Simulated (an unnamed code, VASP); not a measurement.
TeWSe: VASP beside the unnamed code

File POSCAR:

```
TeWSe
1.0
    3.3827090995      0.0000000000      0.0000000000
   -1.6913545497      2.9295120138      0.0000000000
    0.0000000000      0.0000000000     31.4682406024
W Se Te
1 1 1
Direct
    0.3333333333      0.6666666667      0.2886290074
    0.6666666667      0.3333333333      0.3402744370
    0.6666666667      0.3333333333      0.2291044863
```

The input INCAR.step1:

```
ALGO     = Normal         # electronic algorithm
DIPOL    = 0.5 0.5 0.286
EDIFF    = 1E-5           # SCF threshold, eV
ENCUT    = 400            # plane-wave cutoff, eV
GGA      = PE             # functional
GGA_COMPAT= F            
IDIPOL   = 3            
ISIF     = 2              # what is computed and relaxed
ISMEAR   = 0              # smearing method
LASPH    = T              # aspherical terms in the spheres
LCHARG   = F              # write CHGCAR
LDIPOL   = T            
LREAL    = F              # projectors in reciprocal space
LWAVE    = T              # write WAVECAR
NBANDS   = 20             # bands
NELM     = 120            # most SCF steps
NELMDL   = -8           
PREC     = Accurate       # precision mode
SIGMA    = 0.01           # smearing width, eV
```

INCAR.step2

```
ALGO     = Normal         # electronic algorithm
DIPOL    = 0.5 0.5 0.286
EDIFF    = 1E-6           # SCF threshold, eV
ENCUT    = 400            # plane-wave cutoff, eV
GGA      = PE             # functional
GGA_COMPAT= F            
HFSCREEN = 0.2079         # screening, 1/A
IDIPOL   = 3            
ISIF     = 2              # what is computed and relaxed
ISMEAR   = 0              # smearing method
ISTART   = 1            
LASPH    = T              # aspherical terms in the spheres
LCHARG   = F              # write CHGCAR
LDIPOL   = T            
LHFCALC  = T              # exact exchange
LREAL    = F              # projectors in reciprocal space
LWAVE    = F              # write WAVECAR
NBANDS   = 20             # bands
NELM     = 120            # most SCF steps
PREC     = Accurate       # precision mode
PRECFOCK = Normal       
SIGMA    = 0.01           # smearing width, eV
```

Contents of KPOINTS:

```
k-points
0
Gamma
  6 6 1
```

Input for the unnamed code:

```yaml
crystal:
  lattice:
    - [3.3827090995, 0.0, 0.0]
    - [-1.6913545497, 2.9295120138, 0.0]
    - [0.0, 0.0, 31.4682406024]
  atoms:
    - { symbol: W, position: [0.3333333333, 0.6666666667, 0.2886290074] }
    - { symbol: Se, position: [0.6666666667, 0.3333333333, 0.340274437] }
    - { symbol: Te, position: [0.6666666667, 0.3333333333, 0.2291044863] }
  periodic: [true, true, false]
kpoints:
  mp_grid: { grid: [6, 6, 1] }
  band_path:
    path:
      - [0.0, 0.0, 0.0]
      - [0.5, 0.0, 0.0]
      - [0.3333333333, 0.3333333333, 0.0]
      - [0.184896, 0.1875, 0.0]
    npoints: 1
hamiltonian:
  xc: hse06
scf:
  occupations: { method: fixed }
  n_extra_bands: 4
output:
  forces: true
  stress: true
  eigenvalues: true
```

Change from the starting cell: hydrostatic strain -1.5%.

Alike in both runs: task single point; functional HSE06; k mesh 6 × 6 × 1; no spin polarisation.

|  | VASP | unnamed code |
| --- | --- | --- |
| version | VASP 6.6.1 | unnamed code |
| potentials or method | VASP PAW PBE potentials, release 64 (W_sv, Se, Te) | plane waves, PAW |
| plane-wave cutoff (eV) | 400 | 420 |
| occupations | gaussian, width 0.01 eV | fixed |
| valence electrons in the cell | 26 | 46 |

VASP gave:

```
gap on the k mesh at the Fermi level (eV) : 1.96
rms of the force components (eV/Å)        : 0.119
```

Task: What did the unnamed code give for the same quantities?

Result: gap on the k mesh at the Fermi level (eV): 1.97; rms of the force components (eV/Å): 0.096.

Atom by atom the forces differ by 0.023 eV/Å (rms over components). VASP's potentials hold 26 valence electrons a cell and the unnamed code's 46, so a difference there can come from the potentials and not from the codes. The unnamed code's warnings: stress exchange threshold loose, stress scf threshold loose.

Spin-orbit coupling is off throughout.

How long it took:

|  | VASP | unnamed code |
| --- | --- | --- |
| wall time | not given | 98 s |
| run on | 1 core | 4 threads |
| processor | Intel Xeon Platinum 8375C (Ice Lake) | Arm Neoverse V2 |
| launch command | `mpirun -np 1 vasp_std > vasp.out` | `dft run input.yaml --threads 4 --pin off --max-ram 5529MiB --backend cpu --events-out ev --progress --plain --runs-dir out` |

Each time is that of a single run on a host shared with other jobs, which can slow it. A time includes anything else that the run computed. The unnamed code was a development build. These times show the scale of the cost.
